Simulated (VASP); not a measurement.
K2RbYCl6:

```xyz
10
Lattice="0.0000 5.7378 5.7378 5.7378 0.0000 5.7378 5.7378 5.7378 0.0000" Properties=species:S:1:pos:R:3 pbc="T T T"
K     8.6067    8.6067    8.6067
K     2.8689    2.8689    2.8689
Rb    5.7378    5.7378    5.7378
Y     0.0000    0.0000    0.0000
Cl    2.6359    5.7378    5.7378
Cl    5.7378    5.7378    2.6359
Cl    8.8397    5.7378    5.7378
Cl    5.7378    2.6359    5.7378
Cl    5.7378    8.8397    5.7378
Cl    5.7378    5.7378    8.8397
```

- Program: VASP 6.6.1
- Task: relaxation of cell and atoms
- Functional: LDA
- Potentials or basis: VASP PAW LDA potentials, release 64 (K_sv, Rb_sv, Y_sv, Cl)
- Cutoff: 600 eV
- k mesh: 4 × 4 × 4
- Occupations: gaussian, width 0.01 eV
- Spin: no spin polarisation

At the start: pressure -2.1 GPa; volume 37.78 Å³/atom.

How do energy, volume and symmetry change on relaxing?

Over 9 steps the energy falls by 28.6 meV/atom and the volume is 33.54 Å³/atom (-11.2 %); space group Fm-3m (No. 225, to 0.1 Å) before and after.

Step by step:
```csv
step,energy change (eV),largest force (eV/Å),pressure (GPa),volume (Å³)
1,0.0000,0.2269,-2.10,377.80
2,-0.2220,0.2755,-0.48,351.35
3,-0.2268,0.3671,-0.17,347.34
4,-0.2619,0.2406,-0.11,342.78
5,-0.2856,0.0159,0.07,334.20
6,-0.2859,0.0139,0.04,335.16
7,-0.2859,0.0065,0.05,334.91
8,-0.2860,0.0104,-0.02,335.63
9,-0.2860,0.0057,0.00,335.43
```

Final structure:
```yaml
crystal:
  lattice:
    - [0.00000, 5.51473, 5.51473]
    - [5.51473, 0.00000, 5.51473]
    - [5.51473, 5.51473, 0.00000]
  atoms:
    - { symbol: K, position: [0.75000, 0.75000, 0.75000] }
    - { symbol: K, position: [0.25000, 0.25000, 0.25000] }
    - { symbol: Rb, position: [0.50000, 0.50000, 0.50000] }
    - { symbol: Y, position: [0.00000, 0.00000, 0.00000] }
    - { symbol: Cl, position: [0.76718, 0.23282, 0.23282] }
    - { symbol: Cl, position: [0.23282, 0.23282, 0.76718] }
    - { symbol: Cl, position: [0.23282, 0.76718, 0.76718] }
    - { symbol: Cl, position: [0.23282, 0.76718, 0.23282] }
    - { symbol: Cl, position: [0.76718, 0.23282, 0.76718] }
    - { symbol: Cl, position: [0.76718, 0.76718, 0.23282] }
```

Cost: the LDA cell relaxation behind this (10 atoms in its input) took 32 min of wall time on one MPI rank of virtual AMD Turin. Command: `mpirun -np 1 vasp_std > vasp.out`. The host was shared with other jobs, which can slow a run.
